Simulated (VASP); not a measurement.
A run of VASP 6.6.1 is set up as follows.

The input INCAR:

```
SYSTEM = CsLiCr2Te2S3
  ALGO = Normal
  EDIFF = 1E-7
  ENCUT = 520
  GGA = PE
  ISIF = 2
  ISMEAR = -1
  ISPIN = 2
  LASPH = .TRUE.
  LCHARG = .FALSE.
  LMAXMIX = 4
  LORBIT = 11
  LREAL = .FALSE.
  LWAVE = .FALSE.
  MAGMOM = 0 0 3 3 0 0 0 0 0
  NBANDS = 47
  NELM = 150
  PREC = Accurate
  SIGMA = 0.05
```

File KPOINTS:

```
k-points
0
G
  3 3 3
  0 0 0
```

POSCAR

```
CsLiCr2Te2S3
1.0
    3.4216200000     -5.1806900000      0.0078400000
    3.4216200000      5.1806900000      0.0078400000
   -2.9041100000      0.0000000000      7.4309300000
Cs Li Cr Te S
1 1 2 2 3
Direct
    0.0937400000      0.0937400000      0.0085300000
    0.5887500000      0.5887500000      0.5533600000
    0.0564600000      0.4675500000      0.5579000000
    0.4675500000      0.0564600000      0.5579000000
    0.5648600000      0.8735700000      0.2903500000
    0.8735700000      0.5648600000      0.2903500000
    0.8115100000      0.3969700000      0.7334700000
    0.3969700000      0.8115100000      0.7334700000
    0.2140400000      0.2140400000      0.4837100000
```

Potentials or basis: VASP PAW PBE potentials, release 64 (Cs_sv, Li_sv, Cr_pv, Te, S).

Launch:

```bash
$ cat potpaw_PBE.64/Cs_sv/POTCAR potpaw_PBE.64/Li_sv/POTCAR potpaw_PBE.64/Cr_pv/POTCAR potpaw_PBE.64/Te/POTCAR potpaw_PBE.64/S/POTCAR > POTCAR
$ mpirun -np 1 vasp_std > vasp.out
```

**Question.** Estimate the band gap on the k mesh.

**Answer.** Zero (filled and empty bands overlap).

**Question.** Estimate the largest force.

**Answer.** 0.048 eV/Å.

Forces on the atoms (eV/Å):
```
Cs   0.005  0.000 -0.004
Li  -0.002  0.000  0.004
Cr   0.032 -0.020  0.017
Cr   0.032  0.020  0.017
Te  -0.021 -0.041 -0.016
Te  -0.021  0.041 -0.016
S   -0.007 -0.004  0.003
S   -0.007  0.004  0.003
S   -0.010  0.000 -0.008
```

Caveat: the k points lie up to 0.39 Å⁻¹ apart; spin-orbit coupling is left out, which moves the levels of the heavy elements; the run started ferromagnetic, and an antiferromagnetic order may lie lower in energy. With open d or f shells a metallic result of PBE can be an artefact of self-interaction; +U or a hybrid may open a gap.

The PBE single point behind this (9 atoms in its input) took 5.6 min (wall time) on one MPI rank of Intel Xeon Platinum 8124M (Skylake/Cascade Lake). The host was shared with other jobs, which can slow a run.
